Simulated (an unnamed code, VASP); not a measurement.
# Two plane-wave programs on InGaTe3

The input INCAR:

```
SYSTEM = InGaTe3
  PREC = Accurate
  ENCUT = 600
  EDIFF = 1E-7
  ISMEAR = 0
  SIGMA = 0.1
  LREAL = .FALSE.
  LASPH = .TRUE.
  NELM = 80
  ALGO = Normal
  ISIF = 3
  LWAVE = .FALSE.
  LCHARG = .FALSE.
  GGA = PE
  IBRION = 2
  NSW = 100
  EDIFFG = -0.01
```

File KPOINTS:

```
regular mesh
0
G
  6 6 6
  0 0 0
```

Contents of POSCAR:

```
InGaTe3
1.0
    3.4500900768      1.9919104345      4.5727338663
   -3.4500900768      1.9919104345      4.5727338663
    0.0000000000     -3.9838208691      4.5727338663
In Ga Te
1 1 3
Direct
    0.5000000000      0.5000000000      0.5000000000
    0.0000000000      0.0000000000      0.0000000000
    0.5000000000      0.5000000000      0.0000000000
    0.0000000000      0.5000000000      0.5000000000
    0.5000000000      0.0000000000      0.5000000000
```

Input for the unnamed code:

```yaml
crystal:
  lattice:
    - [3.4500900768, 1.9919104345, 4.5727338663]
    - [-3.4500900768, 1.9919104345, 4.5727338663]
    - [0.0, -3.9838208691, 4.5727338663]
  atoms:
    - { symbol: In, position: [0.5, 0.5, 0.5] }
    - { symbol: Ga, position: [0.0, 0.0, 0.0] }
    - { symbol: Te, position: [0.5, 0.5, 0.0] }
    - { symbol: Te, position: [0.0, 0.5, 0.5] }
    - { symbol: Te, position: [0.5, 0.0, 0.5] }
basis:
  ecutwfc: 420
kpoints:
  mp_grid: { grid: [6, 6, 6] }
hamiltonian:
  xc: pbe
scf:
  occupations: { method: gaussian, width: 0.1 }
output:
  forces: true
  stress: true
  eigenvalues: true
  write_density: true
  write_potential: true
  elf: true
  volumetric_format: npy
relax:
  adjacent_minimum: "off"
  f_tol: 0.01
  max_steps: 80
  cell: { stress_tol: 0.05 }
```

Alike in both runs: task relaxation of cell and atoms; functional PBE; k mesh 6 × 6 × 6; occupations gaussian, width 0.1 eV; no spin polarisation.

```csv
,VASP,unnamed code
version,VASP 6.6.1,unnamed code
potentials or method,"VASP PAW PBE potentials, release 64 (In_d, Ga_d, Te)","scalar-relativistic, plane waves, PAW"
plane-wave cutoff (eV),600,420
valence electrons in the cell,44,74
```

|  | VASP | unnamed code | unnamed code less VASP |
| --- | --- | --- | --- |
| gap on the k mesh at the Fermi level, each at its own relaxed structure (eV) | none | none | - |
| relaxed volume (Å³/atom) | 37.93 | 37.96 | +0.033 |
| relaxed length of the cell vector where the two differ most in proportion (Å) | 6.222 | 6.225 | +0.0028 |

A gap of «none» marks a metal or a gap that the smearing closes. VASP's potentials hold 44 valence electrons a cell and the unnamed code's 74, so a difference there can come from the potentials and not from the codes.

Spin-orbit coupling is off throughout.

Time and hardware:

|  | unnamed code | VASP |
| --- | --- | --- |
| wall time | 38 s | not given |
| run on | 1 thread | 1 core |
| processor | AMD EPYC 9R45 (Zen 5) | Intel Xeon 6975P-C (Granite Rapids) |
| launch command | `dft run input.yaml --threads 1 --pin off --max-ram 2560MiB --backend cpu --events-out ev --progress --plain --runs-dir out` | `mpirun -np 1 vasp_std > vasp.out` |

Each run was timed once on a host shared with other jobs, which can slow it. The unnamed code's time covers its whole relaxation, of 6 steps. The unnamed code was a development build. These times show the scale of the cost.
